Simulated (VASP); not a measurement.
# LaCdSn: single point with r2SCAN

Crystal: LaCdSn.

```
La Sn Cd
1.0
    -0.00396    4.65707    0.00481
     4.65912   -0.00396   -0.00250
     2.33186    2.31833   -7.96151
La Sn Cd
2 2 2
Direct
  0.95395 0.91997 0.04217
  0.74491 0.28133 0.47858
  0.41839 0.34853 0.20543
  0.14695 0.67250 0.67635
  0.57155 0.64564 0.86227
  0.33237 0.78909 0.33968
```

```yaml
Program: VASP 6.6.1
Task: single point
Functional: r2SCAN
Potentials_or_basis: VASP PAW PBE potentials, release 64 (La, Sn_d, Cd)
Cutoff: 520 eV
k_mesh: 4 × 4 × 3, shifted
Occupations: fermi-dirac, width 0.1 eV
Spin: no spin polarisation
Dipole_correction: no
Further_INCAR_settings: ALGO = Normal; EDIFF = 1e-06; NBANDS = 46
```

The pressure is 4.6 GPa and the largest force is 2.549 eV/Å. The band gap on the k mesh is zero (bands 37 and 38 overlap by 0.60 eV).

Forces in eV/Å, atoms in the order of the input:
```
La   0.768  0.762  0.868
La  -0.707  0.632 -2.042
Sn   0.477 -0.653  2.418
Sn  -0.168  0.430 -0.502
Cd  -0.378 -0.759  0.503
Cd   0.008 -0.412 -1.245
```

Stress tensor (GPa, compression positive):
```
 4.19  0.43  0.37
 0.43  3.23 -0.21
 0.37 -0.21  6.42
```

Levels at points of the mesh, in eV from the Fermi level:
```
           k point  band 34  band 35  band 36  band 37  band 38  band 39  band 40  band 41
(0.12, 0.12, 0.00)    -1.56    -0.92    -0.46     0.24     0.39     1.09     1.47     1.58
```

Wall time 7.1 min on 1 thread of Intel(R) Xeon(R) 6975P-C (Granite Rapids), on a shared host, peak memory 0.42 GiB.

Caveat: the cell stands under pressure; the PAW data sets were made with another functional, which shifts forces and pressure a little; spin-orbit coupling is left out, which moves the levels of the heavy elements.
